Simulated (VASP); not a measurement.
# TiH3 (P6_3/mmc) in VASP: single point with PBE

Aim: the single point of TiH3 with PBE.

Program: VASP 6.6.1. These are calculated values, not measurements. Logs are shortened: lines on timing, memory, paths and dates and some standing lists are left out, and cuts for length are marked.

## (1) The cell of the first run

It takes space group P6_3/mmc (No. 194, hexagonal). The conventional cell has a = 3.165 Å, b = 3.165 Å, c = 5.585 Å, α = 90.00°, β = 90.00°, γ = 120.00°. Within 2.4 Å of Ti (site symmetry -6m2) lie 11 H at 1.83 to 2.02 Å. Within 2.3 Å of H (site symmetry 3m) lie 7 H at 1.74 to 2.11 Å and 4 Ti at 1.92 to 2.02 Å. Within 2.4 Å of H (site symmetry -6m2) lie 3 Ti at 1.83 Å and 6 H at 2.02 Å.

## (2) Single point, PBE

Contents of INCAR:

```
PREC     = Accurate       # precision mode
ENCUT    = 500            # plane-wave cutoff, eV
EDIFF    = 1E-6           # SCF threshold, eV
ISMEAR   = 1              # smearing method
SIGMA    = 0.1            # smearing width, eV
LREAL    = False          # projectors in reciprocal space
LASPH    = True           # aspherical terms in the spheres
NELM     = 120            # most SCF steps
ALGO     = Normal         # electronic algorithm
ISIF     = 2              # what is computed and relaxed
LWAVE    = False          # write WAVECAR
LCHARG   = False          # write CHGCAR
GGA      = PE             # functional
NBANDS   = 25             # bands
GGA_COMPAT= False
```

Contents of KPOINTS:

```
Automatic mesh
0
Gamma
  12 12 8
```

Contents of POSCAR:

```
TiH3
1.0
    3.1654958125      0.0000000000      0.0000000000
   -1.5827479062      2.7413997892      0.0000000000
    0.0000000000      0.0000000000      5.5850786000
Ti H
2 6
Direct
    0.3333333333      0.6666666667      0.2500000000
    0.6666666667      0.3333333333      0.7500000000
    0.3333333333      0.6666666667      0.5939700000
    0.3333333333      0.6666666667      0.9060300000
    0.6666666667      0.3333333333      0.4060300000
    0.6666666667      0.3333333333      0.0939700000
    0.0000000000      0.0000000000      0.2500000000
    0.0000000000      0.0000000000      0.7500000000
```

Potentials or basis: VASP PAW PBE potentials, release 64 (Ti_sv, H).

On the command line:

```bash
cat potpaw_PBE.64/Ti_sv/POTCAR potpaw_PBE.64/H/POTCAR > POTCAR
mpirun -np 1 vasp_std > vasp.out
```

OUTCAR:

```text
PREC = Accurate
   ENCUT = 500
   EDIFF = 1E-6
   ISMEAR = 1
   LREAL = False
   LASPH = True
   NELM = 120
   ISIF = 2
   GGA = PE

 ion  position               nearest neighbor table
   1  0.333  0.667  0.250-   7 1.83   7 1.83   7 1.83
   2  0.667  0.333  0.750-   8 1.83   8 1.83   8 1.83
   3  0.333  0.667  0.594-
   4  0.333  0.667  0.906-
   5  0.667  0.333  0.406-
   6  0.667  0.333  0.094-
   7  0.000  0.000  0.250-   1 1.83   1 1.83   1 1.83
   8  0.000  0.000  0.750-   2 1.83   2 1.83   2 1.83

  LATTYP: Found a hexagonal cell.
 ALAT       =     3.1654958125
 C/A-ratio  =     1.7643613926

  Lattice vectors:

 A1 = (   3.1654958125,   0.0000000000,   0.0000000000)
 A2 = (  -1.5827479062,   2.7413997892,   0.0000000000)
 A3 = (   0.0000000000,   0.0000000000,   5.5850786000)

Analysis of symmetry for initial positions (statically):
=====================================================================
 Subroutine PRICEL returns:
 Original cell was already a primitive cell.

 Routine SETGRP: Setting up the symmetry group for a
 hexagonal supercell.

 Subroutine GETGRP returns: Found 24 space group operations
 (whereof 12 operations were pure point group operations)
 out of a pool of 24 trial point group operations.

The static configuration has the point symmetry D_3d.
 The point group associated with its full space group is D_6h.

Analysis of symmetry for dynamics (positions and initial velocities):
=====================================================================
 Subroutine PRICEL returns:
 Original cell was already a primitive cell.

 Routine SETGRP: Setting up the symmetry group for a
 hexagonal supercell.

 Subroutine GETGRP returns: Found 24 space group operations
 (whereof 12 operations were pure point group operations)
 out of a pool of 24 trial point group operations.

The dynamic configuration has the point symmetry D_3d.
 The point group associated with its full space group is D_6h.

 Subroutine INISYM returns: Found 24 space group operations
 (whereof 12 operations are pure point group operations),
 and found     1 'primitive' translations

----------------------------------------------------------------------------------------

                                     Primitive cell

  volume of cell :      48.4667

  direct lattice vectors                    reciprocal lattice vectors
     3.165495813  0.000000000  0.000000000     0.315906278  0.182388575  0.000000000
    -1.582747906  2.741399789  0.000000000     0.000000000  0.364777149  0.000000000
     0.000000000  0.000000000  5.585078600     0.000000000  0.000000000  0.179048510

  length of vectors
     3.165495813  3.165495812  5.585078600     0.364777149  0.364777149  0.179048510

  position of ions in fractional coordinates (direct lattice)
     0.333333333  0.666666667  0.250000000
     0.666666667  0.333333333  0.750000000
     0.333333333  0.666666667  0.593970000
     0.333333333  0.666666667  0.906030000
     0.666666667  0.333333333  0.406030000
     0.666666667  0.333333333  0.093970000
     0.000000000  0.000000000  0.250000000
     0.000000000  0.000000000  0.750000000

  ion indices of the primitive-cell ions
   primitive index   ion index
                 1           1
                 2           2
                 3           3
                 4           4
                 5           5
                 6           6
                 7           7
                 8           8

----------------------------------------------------------------------------------------

 KPOINTS: Automatic mesh

Automatic generation of k-mesh.
 Grid dimensions read from file:
 generate k-points for:   12   12    8

 Generating k-lattice:

  Cartesian coordinates                     Fractional coordinates (reciprocal lattice)
     0.026325523  0.015199048  0.000000000     0.083333333  0.000000000  0.000000000
     0.000000000  0.030398096  0.000000000     0.000000000  0.083333333  0.000000000
     0.000000000  0.000000000  0.022381064     0.000000000  0.000000000  0.125000000

  Length of vectors
     0.030398096  0.030398096  0.022381064

  Shift w.r.t. Gamma in fractional coordinates (k-lattice)
     0.000000000  0.000000000  0.000000000

 Subroutine IBZKPT returns following result:
 ===========================================

 Found     95 irreducible k-points:

 Following reciprocal coordinates:
            Coordinates               Weight
  0.000000  0.000000  0.000000      1.000000
  0.083333  0.000000  0.000000      6.000000
  0.166667 -0.000000  0.000000      6.000000
  0.250000 -0.000000  0.000000      6.000000
  0.333333 -0.000000  0.000000      6.000000
  0.416667 -0.000000  0.000000      6.000000
[... 16 lines left out ...]
  0.250000 -0.000000  0.125000     12.000000
  0.333333 -0.000000  0.125000     12.000000
 [... further k-points ...]
   k-points           NKPTS =     95   k-points in BZ     NKDIM =     95   number of bands    NBANDS=     25
   number of dos      NEDOS =    301   number of ions     NIONS =      8
   total plane-waves  NPLWV =  24192
   dimension x,y,z NGX =    24 NGY =   24 NGZ =   42
   dimension x,y,z NGXF=    48 NGYF=   48 NGZF=   84
   ions per type =               2   6
   NGX,Y,Z   is equivalent  to a cutoff of  12.60, 12.60, 12.50 a.u.
   NGXF,Y,Z  is equivalent  to a cutoff of  25.21, 25.21, 25.00 a.u.
 SYSTEM =  unknown system
   PREC   = accura    normal or accurate (medium, high low for compatibility)
   ISTART =      0    job   : 0-new  1-cont  2-samecut
   ICHARG =      2    charge: 1-file 2-atom 10-const
   ISPIN  =      1    spin polarized calculation?
   LNONCOLLINEAR =      F non collinear calculations
   LSORBIT =      F    spin-orbit coupling
   LASPH  =      T    aspherical Exc in radial PAW
   ENCUT  =  500.0 eV  36.75 Ry    6.06 a.u.   5.77  5.77 10.18*2*pi/ulx,y,z
   NELM   =    120;   NELMIN=  2; NELMDL= -5     # of ELM steps
   EDIFF  = 0.1E-05   stopping-criterion for ELM
   LREAL  =      F    real-space projection
[... 7 lines left out ...]
   TEBEG  =    0.0;   TEEND  =   0.0 temperature during run
   PSTRESS=    0.0 pullay stress
   NELECT =      30.0000    total number of electrons
   NUPDOWN=      -1.0000    fix difference up-down
   EMIN   =  10.00;   EMAX   =-10.00  energy-range for DOS
   EFERMI =   0.00;   METHOD = LEGACY
   ISMEAR =     1;   SIGMA  =   0.10  broadening in eV -4-tet -1-fermi 0-gaus
   EFERMI_NEDOS =   21; number of points for ismear=-14 and -15
   IALGO  =     38    algorithm
   IMIX   =      4    mixing-type and parameters
     AMIX     =   0.40;   BMIX     =  1.00
     AMIX_MAG =   1.60;   BMIX_MAG =  1.00
  volume/ion in A,a.u.               =       6.06        40.88
  Fermi-wavevector in a.u.,A,eV,Ry     =   1.395192  2.636531 26.484583  1.946562
  Thomas-Fermi vector in A             =   2.518668
   LORBIT       =      0    0 simple, 1 ext, 2 COOP (PROOUT), +10 PAW based schemes
   GGA     = PE    functional components
   LHFCALC =     F    Hartree Fock is set to
   AEXX    =    0.0000 exact exchange contribution
   IVDW    =     0    specifies the selected vdW correction
   LEPSILON=     F    determine dielectric tensor
   LRPA    =     F    only Hartree local field effects (RPA)
 non-spin polarized calculation
 Methfessel and Paxton  Order N= 1 SIGMA  =   0.10
  energy-cutoff  :      500.00
  volume of cell :       48.47
 maximum number of plane-waves:      1248
 NGX is ok and might be reduce to    24

 number of electron      30.0000006 magnetization

 Free energy of the ion-electron system (eV)
  ---------------------------------------------------
  ext. energy  EPLUGINS =         0.00000000
  ---------------------------------------------------
  free energy    TOTEN  =       -38.22309559 eV

  energy without entropy =      -38.22351210  energy(sigma->0) =      -38.22323442

 E-fermi :   7.5376     XC(G=0): -11.5103

 val. band max:        7.5373468259   @ k =   0.1667   0.1667   0.3750
 cond. band min:       7.5381680212   @ k =   0.1667  -0.0000   0.2500
 fundamental gap:      0.0008211953
 Fermi energy:         7.5376170759

 k-point     1 :       0.0000    0.0000    0.0000
  band No.  band energies     occupation
      1     -50.0222      2.00000
      2     -49.9963      2.00000
      3     -26.4421      2.00000
      4     -26.2085      2.00000
      5     -26.1608      2.00000
      6     -26.1608      2.00000
[... 17 lines left out ...]
     24      11.1675      0.00000
     25      19.5873      0.00000

 k-point     2 :       0.0833    0.0000    0.0000
  band No.  band energies     occupation
      1     -50.0195      2.00000
      2     -49.9944      2.00000
      3     -26.4358      2.00000
      4     -26.2093      2.00000
      5     -26.1810      2.00000
      6     -26.1657      2.00000
[... 17 lines left out ...]
     24      11.2555      0.00000
     25      18.7842      0.00000

 k-point     3 :       0.1667   -0.0000    0.0000
  band No.  band energies     occupation
      1     -50.0119      2.00000
      2     -49.9891      2.00000
      3     -26.4178      2.00000
      4     -26.2361      2.00000
      5     -26.2146      2.00000
      6     -26.2123      2.00000
[... 552 lines left out ...]
 k-point    23 :       0.2500   -0.0000    0.1250
  band No.  band energies     occupation
      1     -50.0007      2.00000
      2     -49.9829      2.00000
      3     -26.3884      2.00000
      4     -26.3079      2.00000
      5     -26.2929      2.00000
      6     -26.2207      2.00000
[... 17 lines left out ...]
     24      13.0325      0.00000
     25      15.9266      0.00000

 k-point    24 :       0.3333   -0.0000    0.1250
  band No.  band energies     occupation
      1     -49.9899      2.00000
      2     -49.9762      2.00000
      3     -26.3953      2.00000
      4     -26.3675      2.00000
      5     -26.3441      2.00000
      6     -26.2297      2.00000
[... 17 lines left out ...]
     24      13.6649      0.00000
     25      15.2636      0.00000

 [... further k-points ...]

------------------------ aborting loop because EDIFF is reached ----------------------------------------

  FORCE on cell =-STRESS in cart. coord.  units (eV):
  Direction    XX          YY          ZZ          XY          YZ          ZX
  --------------------------------------------------------------------------------------
  -------------------------------------------------------------------------------------
  Total       -0.0672947     -0.0672947     -0.0733529     -0.0000000     -0.0000000      0.0000000
  in kB       -2.2245790     -2.2245790     -2.4248469     -0.0000000     -0.0000000      0.0000000
  external PRESSURE =      -2.2913349 kB  Pullay stress =       0.0000000 kB

 VOLUME and BASIS-vectors are now :
 -----------------------------------------------------------------------------
  energy-cutoff  :      500.00
  volume of cell :       48.47
      direct lattice vectors                 reciprocal lattice vectors
     3.165495813  0.000000000  0.000000000     0.315906278  0.182388575  0.000000000
    -1.582747906  2.741399789  0.000000000     0.000000000  0.364777149  0.000000000
     0.000000000  0.000000000  5.585078600     0.000000000  0.000000000  0.179048510

 POSITION                                       TOTAL-FORCE (eV/Angst)
 -----------------------------------------------------------------------------------
     -0.00000      1.82760      1.39627        -0.000000      0.000000      0.000000
      1.58275      0.91380      4.18881         0.000000     -0.000000      0.000000
     -0.00000      1.82760      3.31737        -0.000000     -0.000000     -0.002512
     -0.00000      1.82760      5.06025        -0.000000      0.000000      0.002512
      1.58275      0.91380      2.26771        -0.000000      0.000000      0.002512
      1.58275      0.91380      0.52483         0.000000     -0.000000     -0.002512
      0.00000      0.00000      1.39627        -0.000000      0.000000      0.000000
      0.00000      0.00000      4.18881         0.000000     -0.000000      0.000000
 -----------------------------------------------------------------------------------
    total drift:                               -0.000000      0.000000     -0.000000

  FREE ENERGIE OF THE ION-ELECTRON SYSTEM (eV)
  ---------------------------------------------------
  free  energy   TOTEN  =       -38.2230955861 eV

  energy  without entropy=      -38.2235121000  energy(sigma->0) =      -38.22323442
```

It used 120 s of CPU time on 1 thread of Intel Xeon 8481C (shared host).

What came out:

| Quantity | Value |
| --- | --- |
| Free energy | -38.2231 eV |
| Pressure | -0.2 GPa |
| Band gap on the k mesh | zero (bands 15 and 16 overlap by 1.11 eV) |

Forces in eV/Å, atoms in the order of the input:
```
Ti   0.000  0.000  0.000
Ti   0.000  0.000  0.000
H    0.000  0.000 -0.003
H    0.000  0.000  0.003
H    0.000  0.000  0.003
H    0.000  0.000 -0.003
H    0.000  0.000  0.000
H    0.000  0.000  0.000
```
